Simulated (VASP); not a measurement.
Here is a VASP 6.6.1 calculation.

File POSCAR:

```
Mn3Sb
1.0
    4.0347720000      0.0000000000      0.0000000000
    0.0000000000      4.0347720000      0.0000000000
    0.0000000000      0.0000000000      4.0347720000
Mn Sb
3 1
Direct
    0.0000000000      0.5000000000      0.5000000000
    0.5000000000      0.0000000000      0.5000000000
    0.5000000000      0.5000000000      0.0000000000
    0.0000000000      0.0000000000      0.0000000000
```

The input INCAR.step1:

```
SYSTEM = Mn3Sb
  PREC = Accurate
  ENCUT = 520
  ISMEAR = -5
  SIGMA = 0.1
  LREAL = .FALSE.
  LASPH = .TRUE.
  NELM = 100
  NBANDS = 30
  GGA = PE
  ALGO = Normal
  EDIFF = 1E-4
  LWAVE = .TRUE.
  LCHARG = .FALSE.
```

INCAR.step2

```
SYSTEM = Mn3Sb
  PREC = Accurate
  ENCUT = 520
  EDIFF = 1E-6
  ISMEAR = -5
  SIGMA = 0.1
  LREAL = .FALSE.
  LASPH = .TRUE.
  NELM = 100
  ALGO = Normal
  ISIF = 2
  LWAVE = .FALSE.
  LCHARG = .FALSE.
  METAGGA = R2SCAN
  LMIXTAU = .TRUE.
  NBANDS = 30
  ISTART = 1
```

KPOINTS

```
Automatic mesh
0
G
  5 5 5
  0 0 0
```

Potentials or basis: VASP PAW PBE potentials, release 64 (Mn_pv, Sb).

Command:

```sh
$ cat potpaw_PBE.64/Mn_pv/POTCAR potpaw_PBE.64/Sb/POTCAR > POTCAR
$ cp INCAR.step1 INCAR
$ mpirun -np 1 vasp_std > vasp.out
$ cp INCAR.step2 INCAR
$ mpirun -np 1 vasp_std > vasp.out
```

Estimate the band gap on the k mesh.

zero (bands 22 and 23 overlap by 0.21 eV).

Predict the pressure.

-31.0 GPa.

Caveat: the cell stands under tension; the PAW data sets were made with another functional, which shifts forces and pressure a little; spin-orbit coupling is left out, which moves the levels of the heavy elements; the run has no spin polarisation; tetrahedron occupations give inexact forces and stress in metals. Spin polarisation is off, so any magnetic state and its effect on volume and gap are missing.

Timing: the r2SCAN single point behind this (4 atoms in its input) took 77 s (wall time) on one MPI rank of Intel Xeon 6975P-C (Granite Rapids). The host was shared, so the time is rough.
